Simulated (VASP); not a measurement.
Write the native input for VASP 6.6.1 that does the following.

```yaml
Task: single point
Functional: LDA
Potentials_or_basis: VASP PAW LDA potentials, release 64 (Ba_sv)
Cutoff: 520 eV
k_mesh: 14 × 14 × 14
Occupations: fermi-dirac, width 0.05 eV
Spin: no spin polarisation
Dipole_correction: no
Further_INCAR_settings: ALGO = Normal; EDIFF = 1e-06; NBANDS = 11
```

The structure of Ba lies in POSCAR:

```
Ba
1.0
    0.0000000000      2.3778318471      2.3778318471
    2.3778318471      0.0000000000      2.3778318471
    2.3778318471      2.3778318471      0.0000000000
Ba
1
Direct
    0.0000000000      0.0000000000      0.0000000000
```

This isn't the form of Ba at room conditions, which is bcc.

The input as run:

INCAR

```
PREC = Accurate ; ENCUT = 520
EDIFF = 1E-6 ; ISMEAR = -1
SIGMA = 0.05 ; LREAL = False
LASPH = True ; NELM = 80
ALGO = Normal ; ISIF = 2
LWAVE = False ; LCHARG = False
GGA = CA ; NBANDS = 11
```

KPOINTS

```
Automatic mesh
0
Gamma
  14 14 14
```

Potentials or basis: VASP PAW LDA potentials, release 64 (Ba_sv).

Command:

```sh
$ cat potpaw_LDA.64/Ba_sv/POTCAR > POTCAR
$ mpirun -np 1 vasp_std > vasp.out
```

It gave:

```json
{"Pressure": "19.4 GPa", "Band gap on the k mesh": "zero (bands 5 and 6 overlap by 2.94 eV)"}
```

Caveat: the cell stands under pressure; spin-orbit coupling is left out, which moves the levels of the heavy elements.

Run time: 11 s on 1 thread of Intel Xeon 8481C, on a shared host, peak memory 0.16 GiB.
